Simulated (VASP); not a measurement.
# Ir (Fm-3m) in VASP: a series of runs

Runs on Ir. Level: PBEsol. Tasks: single point, relaxation of cell and atoms.

Program: VASP 6.6.1. These are calculated values, not measurements. Logs are shortened: lines on timing, memory, paths and dates and some standing lists are left out, and cuts for length are marked.

### Step 1. The cell of the first run

It takes space group Fm-3m (No. 225, cubic). The conventional cell has a = 3.830 Å, b = 3.830 Å, c = 3.830 Å, α = 90.00°, β = 90.00°, γ = 90.00°. Ir (site symmetry m-3m) has 12 Ir at 2.71 Å within 3.6 Å.

### Step 2. Single point, PBEsol

The input, INCAR:

```
PREC = Accurate
ENCUT = 520
EDIFF = 1E-6
ISMEAR = 0
SIGMA = 0.1
LREAL = False
LASPH = True
NELM = 100
ALGO = Fast
ISIF = 2
LWAVE = False
LCHARG = True
GGA = PS
LELF = True
LVHAR = True
NBANDS = 10
```

The input, KPOINTS:

```
regular mesh
0
Gamma
  18 18 18
```

The input, POSCAR:

```
Ir
1.0
    0.0000000000      1.9151300254      1.9151300254
    1.9151300254      0.0000000000      1.9151300254
    1.9151300254      1.9151300254      0.0000000000
Ir
1
Direct
    0.0000000000      0.0000000000      0.0000000000
```

Potentials or basis: VASP PAW PBE potentials, release 64 (Ir).

Launch:

```bash
> cat potpaw_PBE.64/Ir/POTCAR > POTCAR
> mpirun -np 1 vasp_std > vasp.out
```

OUTCAR:

```text
PREC = Accurate
   ENCUT = 520
   EDIFF = 1E-6
   ISMEAR = 0
   LREAL = False
   LASPH = True
   NELM = 100
   ISIF = 2
   GGA = PS

 ion  position               nearest neighbor table
   1  0.000  0.000  0.000-

  LATTYP: Found a face centered cubic cell.
 ALAT       =     3.8302600508

  Lattice vectors:

 A1 = (   0.0000000000,   1.9151300254,   1.9151300254)
 A2 = (   1.9151300254,   0.0000000000,   1.9151300254)
 A3 = (   1.9151300254,   1.9151300254,   0.0000000000)

Analysis of symmetry for initial positions (statically):
[... 5 lines left out ...]
 face centered cubic supercell.

 Subroutine GETGRP returns: Found 48 space group operations
 (whereof 48 operations were pure point group operations)
 out of a pool of 48 trial point group operations.

The static configuration has the point symmetry O_h .

Analysis of symmetry for dynamics (positions and initial velocities):
[... 5 lines left out ...]
 face centered cubic supercell.

 Subroutine GETGRP returns: Found 48 space group operations
 (whereof 48 operations were pure point group operations)
 out of a pool of 48 trial point group operations.

The dynamic configuration has the point symmetry O_h .

 Subroutine INISYM returns: Found 48 space group operations
 (whereof 48 operations are pure point group operations),
 and found     1 'primitive' translations

----------------------------------------------------------------------------------------

                                     Primitive cell

  volume of cell :      14.0483

  direct lattice vectors                    reciprocal lattice vectors
     0.000000000  1.915130025  1.915130025    -0.261078879  0.261078879  0.261078879
     1.915130025  0.000000000  1.915130025     0.261078879 -0.261078879  0.261078879
     1.915130025  1.915130025  0.000000000     0.261078879  0.261078879 -0.261078879

  length of vectors
     2.708402856  2.708402856  2.708402856     0.452201883  0.452201883  0.452201883

  position of ions in fractional coordinates (direct lattice)
     0.000000000  0.000000000  0.000000000

  ion indices of the primitive-cell ions
   primitive index   ion index
                 1           1

----------------------------------------------------------------------------------------

 KPOINTS: regular mesh

Automatic generation of k-mesh.
 Grid dimensions read from file:
 generate k-points for:   18   18   18

 Generating k-lattice:

  Cartesian coordinates                     Fractional coordinates (reciprocal lattice)
    -0.014504382  0.014504382  0.014504382     0.055555556  0.000000000  0.000000000
     0.014504382 -0.014504382  0.014504382     0.000000000  0.055555556  0.000000000
     0.014504382  0.014504382 -0.014504382     0.000000000  0.000000000  0.055555556

  Length of vectors
     0.025122327  0.025122327  0.025122327

  Shift w.r.t. Gamma in fractional coordinates (k-lattice)
     0.000000000  0.000000000  0.000000000

 Subroutine IBZKPT returns following result:
 ===========================================

 Found    195 irreducible k-points:

 Following reciprocal coordinates:
            Coordinates               Weight
  0.000000  0.000000  0.000000      1.000000
  0.055556  0.000000  0.000000      8.000000
  0.111111  0.000000  0.000000      8.000000
  0.166667  0.000000  0.000000      8.000000
  0.222222  0.000000  0.000000      8.000000
  0.277778  0.000000  0.000000      8.000000
[... 16 lines left out ...]
 -0.277778  0.055556  0.000000     24.000000
 -0.222222  0.055556  0.000000     24.000000
 [... further k-points ...]
   k-points           NKPTS =    195   k-points in BZ     NKDIM =    195   number of bands    NBANDS=     10
   number of dos      NEDOS =    301   number of ions     NIONS =      1
   total plane-waves  NPLWV =   8000
   dimension x,y,z NGX =    20 NGY =   20 NGZ =   20
   dimension x,y,z NGXF=    40 NGYF=   40 NGZF=   40
   ions per type =               1
   NGX,Y,Z   is equivalent  to a cutoff of  12.28, 12.28, 12.28 a.u.
   NGXF,Y,Z  is equivalent  to a cutoff of  24.55, 24.55, 24.55 a.u.
 SYSTEM =  unknown system
   PREC   = accura    normal or accurate (medium, high low for compatibility)
   ISTART =      0    job   : 0-new  1-cont  2-samecut
   ICHARG =      2    charge: 1-file 2-atom 10-const
   ISPIN  =      1    spin polarized calculation?
   LNONCOLLINEAR =      F non collinear calculations
   LSORBIT =      F    spin-orbit coupling
   LASPH  =      T    aspherical Exc in radial PAW
   ENCUT  =  520.0 eV  38.22 Ry    6.18 a.u.   5.04  5.04  5.04*2*pi/ulx,y,z
   NELM   =    100;   NELMIN=  2; NELMDL= -5     # of ELM steps
   EDIFF  = 0.1E-05   stopping-criterion for ELM
   LREAL  =      F    real-space projection
   EDIFFG = 0.1E-04   stopping-criterion for IOM
   NSW    =      0    number of steps for IOM
   IBRION =     -1    ionic relax: 0-MD 1-quasi-New 2-CG
   NFREE  =      0    steps in history (QN), initial steepest desc. (CG)
   ISIF   =      2    stress and relaxation
   ISYM   =      2    0-nonsym 1-usesym 2-fastsym
   POTIM  = 0.5000    time-step for ionic-motion
   TEBEG  =    0.0;   TEEND  =   0.0 temperature during run
   PSTRESS=    0.0 pullay stress
   NELECT =       9.0000    total number of electrons
   NUPDOWN=      -1.0000    fix difference up-down
   EMIN   =  10.00;   EMAX   =-10.00  energy-range for DOS
   EFERMI =   0.00;   METHOD = LEGACY
   ISMEAR =     0;   SIGMA  =   0.10  broadening in eV -4-tet -1-fermi 0-gaus
   EFERMI_NEDOS =   21; number of points for ismear=-14 and -15
   IALGO  =     68    algorithm
   IMIX   =      4    mixing-type and parameters
     AMIX     =   0.40;   BMIX     =  1.00
     AMIX_MAG =   1.60;   BMIX_MAG =  1.00
  volume/ion in A,a.u.               =      14.05        94.80
  Fermi-wavevector in a.u.,A,eV,Ry     =   1.411283  2.666938 27.098987  1.991719
  Thomas-Fermi vector in A             =   2.533150
   LORBIT       =      0    0 simple, 1 ext, 2 COOP (PROOUT), +10 PAW based schemes
   GGA     = PS    functional components
   LHFCALC =     F    Hartree Fock is set to
   AEXX    =    0.0000 exact exchange contribution
   IVDW    =     0    specifies the selected vdW correction
   LEPSILON=     F    determine dielectric tensor
   LRPA    =     F    only Hartree local field effects (RPA)
 non-spin polarized calculation
[... 38 lines left out ...]
  band No.  band energies     occupation
      1      -0.7596      2.00000
      2       6.3488      2.00000
      3       6.4850      2.00000
      4       6.4850      2.00000
      5       9.1306      2.00000
      6       9.1306      2.00000
      7      24.9146      0.00000
      8      29.5354      0.00000
      9      30.5180      0.00000
     10      30.5180      0.00000

 k-point     3 :       0.1111    0.0000    0.0000
  band No.  band energies     occupation
      1      -0.3577      2.00000
      2       6.1555      2.00000
      3       6.6445      2.00000
      4       6.6445      2.00000
      5       9.0430      2.00000
      6       9.0430      2.00000
      7      25.5787      0.00000
      8      28.0700      0.00000
      9      31.1844      0.00000
     10      31.1844      0.00000

 k-point     4 :       0.1667    0.0000    0.0000
  band No.  band energies     occupation
      1       0.2581      2.00000
      2       5.9363      2.00000
      3       6.8240      2.00000
      4       6.8240      2.00000
      5       9.0082      2.00000
      6       9.0082      2.00000
      7      26.2631      0.00000
      8      26.7206      0.00000
      9      32.2250      0.00000
     10      32.2250      0.00000

 k-point     5 :       0.2222    0.0000    0.0000
  band No.  band energies     occupation
      1       0.9818      2.00000
      2       5.8394      2.00000
      3       6.9000      2.00000
      4       6.9000      2.00000
      5       9.1694      2.00000
      6       9.1694      2.00000
      7      24.9156      0.00000
      8      27.1832      0.00000
      9      33.5142      0.00000
     10      33.5142      0.00000

 k-point     6 :       0.2778    0.0000    0.0000
  band No.  band energies     occupation
      1       1.6272      2.00000
      2       6.0703      2.00000
      3       6.8189      2.00000
      4       6.8189      2.00000
      5       9.5816      2.00000
      6       9.5816      2.00000
      7      23.3580      0.00000
      8      26.8898      0.00000
      9      34.3713      0.00000
     10      34.5159      0.00000

 k-point     7 :       0.3333    0.0000    0.0000
  band No.  band energies     occupation
      1       2.0110      2.00000
      2       6.6515      2.00000
      3       6.6515      2.00000
      4       6.7916      2.00000
      5      10.1454      1.99979
      6      10.1454      1.99979
      7      21.6625      0.00000
      8      25.8813      0.00000
      9      33.0269      0.00000
     10      33.0269      0.00000

 k-point     8 :       0.3889    0.0000    0.0000
  band No.  band energies     occupation
      1       2.1420      2.00000
      2       6.4833      2.00000
      3       6.4833      2.00000
      4       7.9019      2.00000
      5      10.7105      0.00002
      6      10.7105      0.00002
      7      19.8697      0.00000
      8      24.9509      0.00000
      9      31.5410      0.00000
     10      31.5410      0.00000

 k-point     9 :       0.4444    0.0000    0.0000
  band No.  band energies     occupation
      1       2.1565      2.00000
      2       6.3659      2.00000
      3       6.3659      2.00000
      4       9.0189      2.00000
      5      11.1305      0.00000
      6      11.1305      0.00000
      7      18.3269      0.00000
      8      24.3864      0.00000
      9      30.5416      0.00000
     10      30.5416      0.00000
[... 118 lines left out ...]
 k-point    19 :       0.5000    0.0556    0.0000
  band No.  band energies     occupation
      1       2.2684      2.00000
      2       6.2125      2.00000
      3       6.4329      2.00000
      4       8.9368      2.00000
      5      11.2961      0.00000
      6      11.8450      0.00000
      7      17.6850      0.00000
      8      24.4576      0.00000
      9      30.0378      0.00000
     10      30.0465      0.00000

 k-point    20 :      -0.4444    0.0556    0.0000
  band No.  band energies     occupation
      1       2.2720      2.00000
      2       6.2419      2.00000
      3       6.4319      2.00000
      4       8.8229      2.00000
      5      11.0873      0.00000
      6      11.8709      0.00000
      7      17.9290      0.00000
      8      24.5166      0.00000
      9      29.8220      0.00000
     10      30.4974      0.00000

 k-point    21 :      -0.3889    0.0556    0.0000
  band No.  band energies     occupation
      1       2.2741      2.00000
      2       6.3549      2.00000
      3       6.5140      2.00000
      4       7.9846      2.00000
      5      10.6144      0.00338
      6      11.4753      0.00000
      7      19.3030      0.00000
      8      24.9283      0.00000
      9      30.2444      0.00000
     10      31.5967      0.00000

 k-point    22 :      -0.3333    0.0556    0.0000
  band No.  band energies     occupation
      1       2.2003      2.00000
      2       6.5226      2.00000
      3       6.6658      2.00000
      4       6.9276      2.00000
      5       9.9924      2.00000
      6      10.9075      0.00000
      7      21.1167      0.00000
      8      25.7052      0.00000
      9      31.1520      0.00000
     10      33.2336      0.00000

 k-point    23 :      -0.2778    0.0556    0.0000
  band No.  band energies     occupation
      1       1.9122      2.00000
      2       6.0885      2.00000
      3       6.7398      2.00000
      4       6.8499      2.00000
      5       9.3594      2.00000
      6      10.2898      1.90309
      7      22.9125      0.00000
      8      26.7254      0.00000
      9      32.2103      0.00000
     10      34.2105      0.00000

 k-point    24 :      -0.2222    0.0556    0.0000
  band No.  band energies     occupation
      1       1.3347      2.00000
      2       5.7439      2.00000
      3       6.8890      2.00000
      4       6.9828      2.00000
      5       8.8694      2.00000
      6       9.7432      2.00000
      7      24.5295      0.00000
      8      27.3613      0.00000
      9      32.4812      0.00000
     10      33.7053      0.00000

 [... further k-points ...]
[... 5 lines left out ...]
  --------------------------------------------------------------------------------------
  -------------------------------------------------------------------------------------
  Total        0.0748945      0.0748945      0.0748945      0.0000000     -0.0000000      0.0000000
  in kB        8.5415362      8.5415362      8.5415362      0.0000000     -0.0000000      0.0000000
  external PRESSURE =       8.5415362 kB  Pullay stress =       0.0000000 kB

 VOLUME and BASIS-vectors are now :
 -----------------------------------------------------------------------------
  energy-cutoff  :      520.00
  volume of cell :       14.05
      direct lattice vectors                 reciprocal lattice vectors
     0.000000000  1.915130025  1.915130025    -0.261078879  0.261078879  0.261078879
     1.915130025  0.000000000  1.915130025     0.261078879 -0.261078879  0.261078879
     1.915130025  1.915130025  0.000000000     0.261078879  0.261078879 -0.261078879

 POSITION                                       TOTAL-FORCE (eV/Angst)
 -----------------------------------------------------------------------------------
      0.00000      0.00000      0.00000        -0.000000      0.000000     -0.000000
 -----------------------------------------------------------------------------------
    total drift:                               -0.000000      0.000000      0.000000

  FREE ENERGIE OF THE ION-ELECTRON SYSTEM (eV)
  ---------------------------------------------------
  free  energy   TOTEN  =        -9.8232683178 eV

  energy  without entropy=       -9.8182435005  energy(sigma->0) =       -9.82075591
```

It took 13 s on 1 thread of Intel Xeon 6975P-C (Granite Rapids), shared host; peak memory 0.15 GiB.

What came out:

```yaml
Free_energy: -9.8233 eV
Pressure: 0.9 GPa
```

Levels at points of the mesh, in eV from the Fermi level:
```
           k point  band 1  band 2  band 3  band 4  band 5  band 6  band 7  band 8  band 9
(0.00, 0.00, 0.00)  -11.31   -3.98   -3.98   -3.98   -1.24   -1.24   14.27   19.88   19.88
(0.50, 0.00, 0.00)   -8.26   -4.08   -4.08   -0.88    0.88    0.88    7.26   13.79   19.78
(0.50, 0.50, 0.00)   -8.06   -7.48    0.86    1.46    1.46    1.61   10.52   11.66   11.66
```

Caveat: the PAW data sets were made with another functional, which shifts forces and pressure a little; spin-orbit coupling is left out, which moves the levels of the heavy elements.

### Step 3. Relaxation of cell and atoms, PBEsol

The input, INCAR:

```
  PREC = Accurate
  ENCUT = 600
  EDIFF = 1E-6
  ISMEAR = 0
  SIGMA = 0.1
  LREAL = False
  LASPH = True
  NELM = 80
  ALGO = Fast
  ISIF = 3
  LWAVE = False
  LCHARG = False
  GGA = PS
  IBRION = 2
  NSW = 80
  EDIFFG = -0.01
```

KPOINTS is that of step 2.

The input, POSCAR:

```
Ir
1.0
    0.0000000000      1.9158998011      1.9158998011
    1.9158998011      0.0000000000      1.9158998011
    1.9158998011      1.9158998011      0.0000000000
Ir
1
Direct
    0.0000000000      0.0000000000      0.0000000000
```

Potentials or basis: VASP PAW PBE potentials, release 64 (Ir).

Launch:

```bash
> cat potpaw_PBE.64/Ir/POTCAR > POTCAR
> mpirun -np 1 vasp_std > vasp.out
```

It took 24 s on 1 thread of Intel Xeon 6975P-C (Granite Rapids), shared host; peak memory 0.17 GiB.

Results (log left out):

```yaml
Free_energy: -9.8234 eV
Relaxed_volume: 14.09 Å³/atom
Relaxed_cell: a = 2.711 Å, b = 2.711 Å, c = 2.711 Å, α = 60.00°, β = 60.00°, γ = 60.00°
Space_group_after_relaxing_to_0.05_Å: Fm-3m (No. 225)
Energy_gained_by_relaxing: 0.0 meV/atom
Ionic_steps: 3
Pressure_after_relaxing: 0.0 GPa
```

Final structure:
```
CELL_PARAMETERS angstrom
0.00000 1.91689 1.91689
1.91689 0.00000 1.91689
1.91689 1.91689 0.00000
ATOMIC_POSITIONS crystal
Ir 0.00000 0.00000 0.00000
```

Levels at points of the mesh, in eV from the Fermi level:
```tsv
k point	band 1	band 2	band 3	band 4	band 5	band 6	band 7	band 8
(0.00, 0.00, 0.00)	-11.27	-3.97	-3.97	-3.97	-1.23	-1.23	14.27	19.87
(0.50, 0.00, 0.00)	-8.22	-4.06	-4.06	-0.87	0.87	0.87	7.23	13.80
(0.50, 0.50, 0.00)	-8.03	-7.45	0.85	1.45	1.45	1.61	10.48	11.65
```

Caveat: the PAW data sets were made with another functional, which shifts forces and pressure a little; spin-orbit coupling is left out, which moves the levels of the heavy elements.

### Step 4. Single point, PBEsol

The input, INCAR:

```
PREC = Accurate
ENCUT = 520
EDIFF = 1E-6
ISMEAR = 0
SIGMA = 0.1
LREAL = False
LASPH = True
NELM = 100
ALGO = Fast
ISIF = 2
LWAVE = False
LCHARG = True
GGA = PS
LELF = True
LVHAR = True
NBANDS = 10
```

KPOINTS is that of step 3.

The input, POSCAR:

```
Ir
1.0
    0.0000000000      1.9151300254      1.9151300254
    1.9151300254      0.0000000000      1.9151300254
    1.9151300254      1.9151300254      0.0000000000
Ir
1
Direct
    0.0000000000      0.0000000000      0.0000000000
```

Launch:

```bash
> cat potpaw_PBE.64/Ir/POTCAR > POTCAR
> mpirun -np 1 vasp_std > vasp.out
```

Run time: 48 s. Hardware: 1 thread of Intel Xeon 8259CL, shared host; peak memory 0.15 GiB.

Results (log left out):

```
Free energy : -9.8233 eV
Pressure    : 0.9 GPa
```

Levels at points of the mesh, in eV from the Fermi level:
```
           k point  band 1  band 2  band 3  band 4  band 5  band 6  band 7  band 8  band 9
(0.00, 0.00, 0.00)  -11.31   -3.98   -3.98   -3.98   -1.24   -1.24   14.27   19.88   19.88
(0.50, 0.00, 0.00)   -8.26   -4.08   -4.08   -0.88    0.88    0.88    7.26   13.79   19.78
(0.50, 0.50, 0.00)   -8.06   -7.48    0.86    1.46    1.46    1.61   10.52   11.66   11.66
```

Caveat: the PAW data sets were made with another functional, which shifts forces and pressure a little; spin-orbit coupling is left out, which moves the levels of the heavy elements.

### Step 5. Relaxation of cell and atoms, PBEsol

The input, INCAR:

```
  PREC = Accurate
  ENCUT = 600
  EDIFF = 1E-6
  ISMEAR = 0
  SIGMA = 0.1
  LREAL = False
  LASPH = True
  NELM = 80
  ALGO = Fast
  ISIF = 3
  LWAVE = False
  LCHARG = False
  GGA = PS
  IBRION = 2
  NSW = 80
  EDIFFG = -0.01
```

KPOINTS is that of step 4.

The input, POSCAR:

```
Ir
1.0
    0.0000000000      1.9158998011      1.9158998011
    1.9158998011      0.0000000000      1.9158998011
    1.9158998011      1.9158998011      0.0000000000
Ir
1
Direct
    0.0000000000      0.0000000000      0.0000000000
```

Launch:

```bash
> cat potpaw_PBE.64/Ir/POTCAR > POTCAR
> mpirun -np 1 vasp_std > vasp.out
```

Run time: 74 s. Hardware: 1 thread of Intel Xeon 8259CL, shared host; peak memory 0.18 GiB.

Results (log left out):

| Item | Value |
| --- | --- |
| Free energy | -9.8234 eV |
| Relaxed volume | 14.09 Å³/atom |
| Relaxed cell | a = 2.711 Å, b = 2.711 Å, c = 2.711 Å, α = 60.00°, β = 60.00°, γ = 60.00° |
| Space group after relaxing (to 0.05 Å) | Fm-3m (No. 225) |
| Energy gained by relaxing | 0.0 meV/atom |
| Ionic steps | 3 |
| Pressure after relaxing | 0.0 GPa |

Final structure:
```
Ir
1.0
     0.00000    1.91689    1.91689
     1.91689    0.00000    1.91689
     1.91689    1.91689    0.00000
Ir
1
Direct
  0.00000 0.00000 0.00000
```

Levels at points of the mesh, in eV from the Fermi level:
```
           k point  band 1  band 2  band 3  band 4  band 5  band 6  band 7  band 8
(0.00, 0.00, 0.00)  -11.27   -3.97   -3.97   -3.97   -1.23   -1.23   14.27   19.87
(0.50, 0.00, 0.00)   -8.22   -4.06   -4.06   -0.87    0.87    0.87    7.23   13.80
(0.50, 0.50, 0.00)   -8.03   -7.45    0.85    1.45    1.45    1.61   10.48   11.65
```

Caveat: the PAW data sets were made with another functional, which shifts forces and pressure a little; spin-orbit coupling is left out, which moves the levels of the heavy elements.
